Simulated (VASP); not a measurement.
Input of a VASP 6.6.1 run:

Contents of INCAR:

```
SYSTEM = MoN2
  ALGO = Normal
  EDIFF = 1E-6
  ENCUT = 600
  GGA = PE
  GGA_COMPAT = .FALSE.
  ISIF = 2
  ISMEAR = 0
  IVDW = 12
  LASPH = .TRUE.
  LCHARG = .FALSE.
  LREAL = .FALSE.
  LWAVE = .FALSE.
  NBANDS = 19
  NELM = 120
  PREC = Accurate
  SIGMA = 0.1
```

Contents of KPOINTS:

```
k-points
0
G
  9 9 9
  0 0 0
```

File POSCAR:

```
MoN2
1.0
    1.5119232896      0.8729093171      3.6021007067
   -1.5119232896      0.8729093171      3.6021007067
    0.0000000000     -1.7458186377      3.6021007059
Mo N
1 2
Direct
    1.0082304314      0.0082304314      0.0082304314
    0.2311584085      0.2311584085      0.2311584085
    0.4206111601      0.4206111601      0.4206111601
```

Potentials or basis: VASP PAW PBE potentials, release 64 (Mo_sv, N).

Command:

```sh
$ cat potpaw_PBE.64/Mo_sv/POTCAR potpaw_PBE.64/N/POTCAR > POTCAR
$ mpirun -np 1 vasp_std > vasp.out
```

(1) Predict the band gap on the k mesh.

(2) Estimate the pressure.

(3) Estimate the largest force.

(4) Predict the dispersion energy per atom.

## Answers

(1) zero (bands 12 and 13 overlap by 2.77 eV).

(2) 20.8 GPa.

(3) 0.037 eV/Å.

(4) -0.338 eV.

Caveat: the cell stands under pressure.

Run time: the PBE+D3(BJ) single point behind this (3 atoms in its input) needed 2 min (wall time) on one MPI rank of virtual AMD Turin. The host was shared with other jobs.
